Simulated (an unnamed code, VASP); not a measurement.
# Zn3SnO3: VASP beside the unnamed code

```
CELL_PARAMETERS angstrom
3.35000 0.00000 0.00000
-1.67500 2.90119 0.00000
0.00000 0.00000 9.90000
ATOMIC_POSITIONS crystal
Zn 0.66667 0.33333 0.76300
Zn 0.33333 0.66667 0.00000
Zn 0.66667 0.33333 0.23700
Sn 0.00000 0.00000 0.50000
O 0.33333 0.66667 0.76300
O 0.66667 0.33333 0.00000
O 0.33333 0.66667 0.23700
```

Alike in both runs: task relaxation of cell and atoms; functional PBE; k mesh 6 × 6 × 2; occupations gaussian, width 0.2 eV; no spin polarisation.

|  | VASP | unnamed code |
| --- | --- | --- |
| version | VASP 6.6.1 | unnamed code |
| potentials or method | VASP PAW PBE potentials, release 64 (Zn, Sn_d, O) | scalar-relativistic, plane waves, PAW |
| plane-wave cutoff (eV) | 600 | 420 |
| valence electrons in the cell | 68 | 68 |

|  | VASP | unnamed code | unnamed code less VASP |
| --- | --- | --- | --- |
| gap on the k mesh at the Fermi level, each at its own relaxed structure (eV) | none | none | - |
| relaxed volume (Å³/atom) | 15.45 | 15.25 | -0.204 |
| relaxed length of the cell vector where the two differ most in proportion (Å) | 10.942 | 10.799 | -0.1422 |

A gap of «none» marks a metal or a gap that the smearing closes.

The k mesh is coarse, so the values compare programs but aren't converged.

Run times:

- unnamed code: 146 s of wall time on 1 thread of an Intel Xeon at 2.5 GHz (Skylake/Cascade Lake), started by `dft run input.yaml --threads 1 --pin off --max-ram 2560MiB --backend cpu --events-out ev --progress --plain --runs-dir out`.

Each run was timed once on a host shared with other jobs, which can slow it. The unnamed code's time covers its whole relaxation, of 7 steps. The unnamed code was a development build.
